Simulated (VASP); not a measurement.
# MoS2 in VASP: single point with PBEsol+D4

Aim: the single point of MoS2 with PBEsol+D4.

Everything below comes from runs of VASP 6.6.1. Logs are shortened: lines on timing, memory, paths and dates and some standing lists are left out, and cuts for length are marked.

### 1 The cell of the first run

The cell holds a slab with vacuum, 9 atoms: a = 5.413 Å, b = 5.413 Å, c = 26.623 Å, α = 90.00°, β = 90.00°, γ = 120.00°.

### 2 Single point, PBEsol+D4

INCAR reads:

```
SYSTEM = MoS2
PREC = Accurate
ENCUT = 400
EDIFF = 1E-6
ISMEAR = 0
SIGMA = 0.04
LREAL = .False.
LASPH = .True.
NELM = 120
ALGO = Normal
ISIF = 2
LWAVE = .False.
LCHARG = .False.
LDIPOL = .True.
IDIPOL = 3
DIPOL = 0.5 0.5 0.652
GGA = PS
IVDW = 13
NBANDS = 49
GGA_COMPAT = .False.
NELMDL = -8
```

KPOINTS reads:

```
regular mesh
0
Gamma
  12 12 1
  0 0 0
```

POSCAR reads:

```
MoS2
1.0
    0.0000000284      5.4129525108      0.0000000000
   -4.6877543980     -2.7064762308      0.0000000000
    0.0000000000      0.0000000000     26.6231925896
S Mo
6 3
Direct
    0.1666666667      0.3333333333      0.5912743799
    0.8333333333      0.6666666667      0.5916804749
    0.5000000000      1.0000000000      0.5946162290
    0.1666666667      0.3333333333      0.7110555188
    0.8333333333      0.6666666667      0.7110719266
    0.5000000000      1.0000000000      0.7108438344
    0.5000787353      0.6656125401      0.6524914515
    0.1655338048      0.9999212647      0.6524914515
    0.8343874599      0.3344661952      0.6524914515
```

Potentials or basis: VASP PAW PBE potentials, release 64 (S, Mo_sv).

On the command line:

```bash
cat potpaw_PBE.64/S/POTCAR potpaw_PBE.64/Mo_sv/POTCAR > POTCAR
mpirun -np 1 vasp_std > vasp.out
```

OUTCAR:

```text
SYSTEM = MoS2
   PREC = Accurate
   ENCUT = 400
   EDIFF = 1E-6
   ISMEAR = 0
   LREAL = .False.
   LASPH = .True.
   NELM = 120
   ISIF = 2
   GGA = PS
   IVDW = 13
   NELMDL = -8

 ion  position               nearest neighbor table
   1  0.167  0.333  0.591-   8 2.43   7 2.43   9 2.43
   2  0.833  0.667  0.592-   7 2.42   8 2.42   9 2.42
   3  0.500  0.000  0.595-   7 2.38   9 2.38   8 2.38
   4  0.167  0.333  0.711-   8 2.38   7 2.38   9 2.38
   5  0.833  0.667  0.711-   7 2.38   8 2.38   9 2.38
   6  0.500  0.000  0.711-   7 2.39   9 2.39   8 2.39
   7  0.500  0.666  0.652-   3 2.38   5 2.38   4 2.38   6 2.39   2 2.42   1 2.43   9 3.12   8 3.12
                             8 3.12   9 3.12   9 3.14   8 3.14
   8  0.166  1.000  0.652-   3 2.38   5 2.38   4 2.38   6 2.39   2 2.42   1 2.43   9 3.12   7 3.12
                             7 3.12   9 3.12   7 3.14   9 3.14
   9  0.834  0.334  0.652-   3 2.38   5 2.38   4 2.38   6 2.39   2 2.42   1 2.43   8 3.12   7 3.12
                             8 3.12   7 3.12   7 3.14   8 3.14

  LATTYP: Found a hexagonal cell.
 ALAT       =     5.4129525108
 C/A-ratio  =     4.9184234549

  Lattice vectors:

 A1 = (   0.0000000284,   5.4129525108,   0.0000000000)
 A2 = (  -4.6877543980,  -2.7064762308,   0.0000000000)
 A3 = (   0.0000000000,   0.0000000000,  26.6231925896)

Analysis of symmetry for initial positions (statically):
=====================================================================
 Subroutine PRICEL returns:
 Original cell was already a primitive cell.

 Routine SETGRP: Setting up the symmetry group for a
 hexagonal supercell.

 Subroutine GETGRP returns: Found  3 space group operations
 (whereof  1 operations were pure point group operations)
 out of a pool of 24 trial point group operations.

The static configuration has the point symmetry C_1 .
 The point group associated with its full space group is C_3 .

Analysis of symmetry for dynamics (positions and initial velocities):
=====================================================================
 Subroutine PRICEL returns:
 Original cell was already a primitive cell.

 Routine SETGRP: Setting up the symmetry group for a
 hexagonal supercell.

 Subroutine GETGRP returns: Found  3 space group operations
 (whereof  1 operations were pure point group operations)
 out of a pool of 24 trial point group operations.

The dynamic configuration has the point symmetry C_1 .
 The point group associated with its full space group is C_3 .

 Subroutine INISYM returns: Found  3 space group operations
 (whereof  1 operations are pure point group operations),
 and found     1 'primitive' translations

----------------------------------------------------------------------------------------

                                     Primitive cell

  volume of cell :     675.5526

  direct lattice vectors                    reciprocal lattice vectors
     0.000000028  5.412952511  0.000000000    -0.106660877  0.184742061  0.000000000
    -4.687754398 -2.706476231  0.000000000    -0.213321757  0.000000001  0.000000000
     0.000000000  0.000000000 26.623192590     0.000000000  0.000000000  0.037561235

  length of vectors
     5.412952511  5.412952511 26.623192590     0.213321757  0.213321757  0.037561235

  position of ions in fractional coordinates (direct lattice)
     0.166666667  0.333333333  0.591274380
     0.833333333  0.666666667  0.591680475
     0.500000000  0.000000000  0.594616229
     0.166666667  0.333333333  0.711055519
     0.833333333  0.666666667  0.711071927
     0.500000000  0.000000000  0.710843834
     0.500078735  0.665612540  0.652491451
     0.165533805  0.999921265  0.652491451
     0.834387460  0.334466195  0.652491451

  ion indices of the primitive-cell ions
   primitive index   ion index
                 1           1
                 2           2
                 3           3
                 4           4
                 5           5
                 6           6
                 7           7
                 8           8
                 9           9

----------------------------------------------------------------------------------------

 KPOINTS: regular mesh

Automatic generation of k-mesh.
 Grid dimensions read from file:
 generate k-points for:   12   12    1

 Generating k-lattice:

  Cartesian coordinates                     Fractional coordinates (reciprocal lattice)
    -0.008888406  0.015395172  0.000000000     0.083333333  0.000000000  0.000000000
    -0.017776813  0.000000000  0.000000000     0.000000000  0.083333333  0.000000000
     0.000000000  0.000000000  0.037561235     0.000000000  0.000000000  1.000000000

  Length of vectors
     0.017776813  0.017776813  0.037561235

  Shift w.r.t. Gamma in fractional coordinates (k-lattice)
     0.000000000  0.000000000  0.000000000

 Subroutine IBZKPT returns following result:
 ===========================================

 Found     26 irreducible k-points:

 Following reciprocal coordinates:
            Coordinates               Weight
  0.000000  0.000000  0.000000      1.000000
  0.083333 -0.000000  0.000000      6.000000
  0.166667  0.000000  0.000000      6.000000
  0.250000  0.000000  0.000000      6.000000
  0.333333 -0.000000  0.000000      6.000000
  0.416667  0.000000  0.000000      6.000000
[... 16 lines left out ...]
  0.250000  0.250000  0.000000      6.000000
  0.333333  0.250000  0.000000      6.000000
 [... further k-points ...]
   k-points           NKPTS =     26   k-points in BZ     NKDIM =     26   number of bands    NBANDS=     49
   number of dos      NEDOS =    301   number of ions     NIONS =      9
   total plane-waves  NPLWV = 233280
   dimension x,y,z NGX =    36 NGY =   36 NGZ =  180
   dimension x,y,z NGXF=    72 NGYF=   72 NGZF=  360
   ions per type =               6   3
   NGX,Y,Z   is equivalent  to a cutoff of  11.06, 11.06, 11.24 a.u.
   NGXF,Y,Z  is equivalent  to a cutoff of  22.11, 22.11, 22.48 a.u.
 SYSTEM =  MoS2
   PREC   = accura    normal or accurate (medium, high low for compatibility)
   ISTART =      0    job   : 0-new  1-cont  2-samecut
   ICHARG =      2    charge: 1-file 2-atom 10-const
   ISPIN  =      1    spin polarized calculation?
   LNONCOLLINEAR =      F non collinear calculations
   LSORBIT =      F    spin-orbit coupling
   LASPH  =      T    aspherical Exc in radial PAW
   ENCUT  =  400.0 eV  29.40 Ry    5.42 a.u.   8.83  8.83 43.42*2*pi/ulx,y,z
   NELM   =    120;   NELMIN=  2; NELMDL= -8     # of ELM steps
   EDIFF  = 0.1E-05   stopping-criterion for ELM
   LREAL  =      F    real-space projection
[... 7 lines left out ...]
   TEBEG  =    0.0;   TEEND  =   0.0 temperature during run
   PSTRESS=    0.0 pullay stress
   NELECT =      78.0000    total number of electrons
   NUPDOWN=      -1.0000    fix difference up-down
   EMIN   =  10.00;   EMAX   =-10.00  energy-range for DOS
   EFERMI =   0.00;   METHOD = LEGACY
   ISMEAR =     0;   SIGMA  =   0.04  broadening in eV -4-tet -1-fermi 0-gaus
   EFERMI_NEDOS =   21; number of points for ismear=-14 and -15
   IALGO  =     38    algorithm
   IMIX   =      4    mixing-type and parameters
     AMIX     =   0.40;   BMIX     =  1.00
     AMIX_MAG =   1.60;   BMIX_MAG =  1.00
  volume/ion in A,a.u.               =      75.06       506.54
  Fermi-wavevector in a.u.,A,eV,Ry     =   0.797174  1.506441  8.646324  0.635487
  Thomas-Fermi vector in A             =   1.903840
   LORBIT       =      0    0 simple, 1 ext, 2 COOP (PROOUT), +10 PAW based schemes
   GGA     = PS    functional components
   LHFCALC =     F    Hartree Fock is set to
   AEXX    =    0.0000 exact exchange contribution
   IVDW    =    13    specifies the selected vdW correction
   LEPSILON=     F    determine dielectric tensor
   LRPA    =     F    only Hartree local field effects (RPA)
 non-spin polarized calculation
 Gauss-broadening in eV      SIGMA  =   0.04
  energy-cutoff  :      400.00
  volume of cell :      675.55
 maximum number of plane-waves:     12315
   NGX = 17   NGY = 17   NGZ = 87

 dipolmoment           0.000000      0.000000     -0.002479 electrons x Angstroem

 number of electron      78.0000000 magnetization

 dipolmoment           0.000000      0.000000      0.003736 electrons x Angstroem

 Free energy of the ion-electron system (eV)
  ---------------------------------------------------
  ext. energy  EPLUGINS =         0.00000000
  ---------------------------------------------------
  free energy    TOTEN  =       -70.20669127 eV

  energy without entropy =      -70.20669127  energy(sigma->0) =      -70.20669127

 E-fermi :  -2.6840     XC(G=0):  -2.9446

 val. band max:       -2.8878722318   @ k =   0.0000   0.0000   0.0000
 cond. band min:      -1.0165551914   @ k =   0.5000   0.0000   0.0000
 fundamental gap:      1.8713170404
 Fermi energy:        -2.6839825321

 k-point     1 :       0.0000    0.0000    0.0000
  band No.  band energies     occupation
      1     -63.5898      2.00000
      2     -63.5355      2.00000
      3     -63.5355      2.00000
      4     -37.8708      2.00000
      5     -37.8557      2.00000
      6     -37.8142      2.00000
[... 41 lines left out ...]
     48       0.7123      0.00000
     49       0.8834      0.00000

 k-point     2 :       0.0833   -0.0000    0.0000
  band No.  band energies     occupation
      1     -63.5887      2.00000
      2     -63.5361      2.00000
      3     -63.5360      2.00000
      4     -37.8869      2.00000
      5     -37.8745      2.00000
      6     -37.8095      2.00000
[... 1136 lines left out ...]
 k-point    24 :       0.3333    0.2500    0.0000
  band No.  band energies     occupation
      1     -63.5594      2.00000
      2     -63.5531      2.00000
      3     -63.5485      2.00000
      4     -37.9113      2.00000
      5     -37.8646      2.00000
      6     -37.8118      2.00000
[... 41 lines left out ...]
     48       0.7901      0.00000
     49       1.2371      0.00000

 [... further k-points ...]

------------------------ aborting loop because EDIFF is reached ----------------------------------------

 vacuum level on the upper side and lower side of the slab       (xc-potential included)         0.005        -0.021

  DFT-D4 for vdW energy calculation

  Edisp (eV):   -1.53743

  FORCE on cell =-STRESS in cart. coord.  units (eV):
  Direction    XX          YY          ZZ          XY          YZ          ZX
  --------------------------------------------------------------------------------------
  -------------------------------------------------------------------------------------
  Total      -1.15953    -1.15953    -3.08645    -0.00000     0.00000     0.00000
  in kB      -2.74999    -2.74999    -7.32000    -0.00000     0.00000     0.00000
  external pressure =       -4.27 kB  Pullay stress =        0.00 kB

 VOLUME and BASIS-vectors are now :
 -----------------------------------------------------------------------------
  energy-cutoff  :      400.00
  volume of cell :      675.55
      direct lattice vectors                 reciprocal lattice vectors
     0.000000028  5.412952511  0.000000000    -0.106660877  0.184742061  0.000000000
    -4.687754398 -2.706476231  0.000000000    -0.213321757  0.000000001  0.000000000
     0.000000000  0.000000000 26.623192590     0.000000000  0.000000000  0.037561235

 POSITION                                       TOTAL-FORCE (eV/Angst)
 -----------------------------------------------------------------------------------
     -1.56258      0.00000     15.74161         0.000000      0.000000      0.984454
     -3.12517      2.70648     15.75242        -0.000000     -0.000000      0.847640
      0.00000      2.70648     15.83058         0.000000     -0.000000     -0.107119
     -1.56258      0.00000     18.93057         0.000000     -0.000000     -0.024597
     -3.12517      2.70648     18.93100        -0.000000     -0.000000     -0.011262
      0.00000      2.70648     18.92493         0.000000      0.000000      0.071623
     -3.12023      0.90544     17.37141         0.156775      0.052265     -0.586913
     -4.68739     -1.81024     17.37141        -0.033124     -0.161904     -0.586913
     -1.56790      3.61127     17.37141        -0.123651      0.109638     -0.586913
 -----------------------------------------------------------------------------------
    total drift:                               -0.000001      0.000001     -0.000143

  FREE ENERGIE OF THE ION-ELECTRON SYSTEM (eV)
  ---------------------------------------------------
  free  energy   TOTEN  =       -71.7441180796 eV

  energy  without entropy=      -71.7441180796  energy(sigma->0) =      -71.74411808

 vacuum level on the upper side and lower side of the slab         3.014         2.987
```

Wall time 25 min (1 thread of Intel Xeon 8259CL, shared host); peak memory 0.81 GiB.

What came out:

```
Free energy                : -71.7441 eV
Largest force              : 0.984 eV/Å
Band gap on the k mesh     : 1.87 eV
Dispersion energy per atom : -0.171 eV
```

Forces in eV/Å, atoms in the order of the input:
```
S    0.000  0.000  0.984
S    0.000  0.000  0.848
S    0.000  0.000 -0.107
S    0.000  0.000 -0.025
S    0.000  0.000 -0.011
S    0.000  0.000  0.072
Mo   0.157  0.052 -0.587
Mo  -0.033 -0.162 -0.587
Mo  -0.124  0.110 -0.587
```

Levels at points of the mesh, in eV from the valence-band top:
| k point | band 36 | band 37 | band 38 | band 39 | band 40 | band 41 | band 42 | band 43 |
| --- | --- | --- | --- | --- | --- | --- | --- | --- |
| (0.00, 0.00, 0.00) | -1.37 | -0.19 | 0.00 | 0.00 | 1.89 | 1.89 | 2.86 | 2.86 |
| (0.50, 0.00, 0.00) | -0.84 | -0.82 | -0.77 | -0.67 | 1.87 | 1.88 | 2.47 | 2.54 |

Caveat: the PAW data sets were made with another functional, which shifts forces and pressure a little.
